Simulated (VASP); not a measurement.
Here is a VASP 6.6.1 calculation.

The input POSCAR:

```
WC
1.0
    2.9065000000      0.0000000000      0.0000000000
   -1.4532500000      2.5171028361      0.0000000000
    0.0000000000      0.0000000000      2.8366000000
W C
1 1
Direct
    0.0000000000      0.0000000000      0.0000000000
    0.6666666667      0.3333333333      0.5000000000
```

INCAR.step1

```
ALGO = Normal
EDIFF = 1E-5
ENCUT = 1000
GGA = PE
GGA_COMPAT = F
ISIF = 2
ISMEAR = -1
LASPH = T
LCHARG = F
LREAL = F
LWAVE = T
NBANDS = 16
NELM = 120
PREC = Accurate
SIGMA = 0.05
```

The input INCAR.step2:

```
AEXX = 0.2
AGGAC = 0.81
AGGAX = 0.72
ALDAC = 0.19
ALGO = Normal
EDIFF = 1E-6
ENCUT = 1000
GGA = B3
GGA_COMPAT = F
ISIF = 2
ISMEAR = -1
ISTART = 1
LASPH = T
LCHARG = F
LHFCALC = T
LREAL = F
LWAVE = F
NBANDS = 16
NELM = 120
PREC = Accurate
PRECFOCK = Normal
SIGMA = 0.05
```

KPOINTS

```
k-points
0
Gamma
  5 5 5
```

Potentials or basis: VASP PAW PBE potentials, release 64 (W_sv, C_h).

Launch:

```sh
$ cat potpaw_PBE.64/W_sv/POTCAR potpaw_PBE.64/C_h/POTCAR > POTCAR
$ cp INCAR.step1 INCAR
$ mpirun -np 1 vasp_std > vasp.out
$ cp INCAR.step2 INCAR
$ mpirun -np 1 vasp_std > vasp.out
```

**Question.** What does it give for the band gap on the k mesh?

**Answer.** Zero (bands 9 and 10 overlap by 1.46 eV).

**Question.** Predict the pressure.

**Answer.** 10.3 GPa.

Stress tensor (GPa, compression positive):
```
11.92  0.00  0.00
 0.00 11.92  0.00
 0.00  0.00  7.01
```

Caveat: the k points lie up to 0.50 Å⁻¹ apart, too coarse for converged energies and pressures of a metal; the PAW data sets were made with another functional, which shifts forces and pressure a little; spin-orbit coupling is left out, which moves the levels of the heavy elements.

Cost: the B3LYP single point behind this (2 atoms in its input) took 41 min of wall time on one MPI rank of AMD EPYC 7R13 (Zen 3). The host was shared with other jobs, which can slow a run.
